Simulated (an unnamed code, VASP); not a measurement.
# Two plane-wave programs on Al3Co2Ni

File INCAR:

```
SYSTEM = Al3Co2Ni
  ALGO = Normal
  EDIFF = 1E-6
  ENCUT = 600
  GGA = PE
  GGA_COMPAT = .FALSE.
  ISIF = 2
  ISMEAR = 0
  ISPIN = 2
  LASPH = .TRUE.
  LCHARG = .FALSE.
  LMAXMIX = 4
  LORBIT = 11
  LREAL = .FALSE.
  LWAVE = .FALSE.
  MAGMOM = 0 0 0 -3 -3 -2
  NBANDS = 32
  NELM = 200
  PREC = Accurate
  SIGMA = 0.1
```

Contents of KPOINTS:

```
k-points
0
G
  6 6 2
  0 0 0
```

The input POSCAR:

```
Al3Co2Ni
1.0
    2.9603967700      0.0000000000      0.0000000000
    0.0000000000      2.9603967700      0.0000000000
    0.0000000000      0.0000000000      8.8811903100
Al Co Ni
3 2 1
Direct
    0.5000000000      0.5000000000      0.8333333300
    0.5000000000      0.5000000000      0.5000000000
    0.5000000000      0.5000000000      0.1666666700
    0.0000000000      0.0000000000      0.6666666700
    0.0000000000      0.0000000000      0.3333333300
    0.0000000000      0.0000000000      0.0000000000
```

Input for the unnamed code:

```yaml
crystal:
  lattice:
    - [2.96039677, 0.0, 0.0]
    - [0.0, 2.96039677, 0.0]
    - [0.0, 0.0, 8.88119031]
  atoms:
    - { symbol: Al, position: [0.5, 0.5, 0.83333333] }
    - { symbol: Al, position: [0.5, 0.5, 0.5] }
    - { symbol: Al, position: [0.5, 0.5, 0.16666667] }
    - { symbol: Co, position: [0.0, 0.0, 0.66666667], spin: -3.0 }
    - { symbol: Co, position: [0.0, 0.0, 0.33333333], spin: -3.0 }
    - { symbol: Ni, position: [0.0, 0.0, 0.0], spin: -2.0 }
basis:
  ecutwfc: 420
kpoints:
  mp_grid: { grid: [6, 6, 2] }
hamiltonian:
  xc: pbe
scf:
  occupations: { method: gaussian, width: 0.1 }
  lower_state_search: "off"
output:
  forces: true
  stress: true
  eigenvalues: true
  populations: true
magnetization:
  spin_polarized: true
```

Alike in both runs: task single point; functional PBE; k mesh 6 × 6 × 2; occupations gaussian, width 0.1 eV; collinear spin.

|  | VASP | unnamed code |
| --- | --- | --- |
| version | VASP 6.6.1 | unnamed code |
| potentials or method | VASP PAW PBE potentials, release 64 (Al, Co, Ni) | scalar-relativistic, plane waves, PAW |
| plane-wave cutoff (eV) | 600 | 420 |
| valence electrons in the cell | 37 | 61 |

VASP gave:

```
gap on the k mesh at the Fermi level (eV)                     : none
pressure (GPa)                                                : -13.0
traceless stress, the component that is largest in VASP (GPa) : -0.78
rms of the force components (eV/Å)                            : 0.137
net moment per atom (μB)                                      : 0.14
size of the moment on the site where the two differ most (μB) : 0.48
```

Problem. Estimate the unnamed code's values.

Solution. gap on the k mesh at the Fermi level (eV): none; pressure (GPa): -12.9; traceless stress, the component that is largest in VASP (GPa): -0.82; rms of the force components (eV/Å): 0.137; net moment per atom (μB): 0.14; size of the moment on the site where the two differ most (μB): 0.49.

Site moments also hang on the region over which each program counts them. Atom by atom the forces differ by 0.001 eV/Å (rms over components). A gap of «none» marks a metal or a gap that the smearing closes. VASP's potentials hold 37 valence electrons a cell and the unnamed code's 61, so a difference there can come from the potentials and not from the codes.

Time and hardware:

- unnamed code: 7.2 s of wall time on 1 thread of an Intel Xeon Platinum 8488C (Sapphire Rapids), started by `dft run input.yaml --threads 1 --pin off --max-ram 2560MiB --backend cpu --events-out ev --progress --plain --runs-dir out`.

Each time is that of a single run on a shared host, so it is rough. A run may also have computed things that aren't shown. The unnamed code was a development build. These times show the scale of the cost.
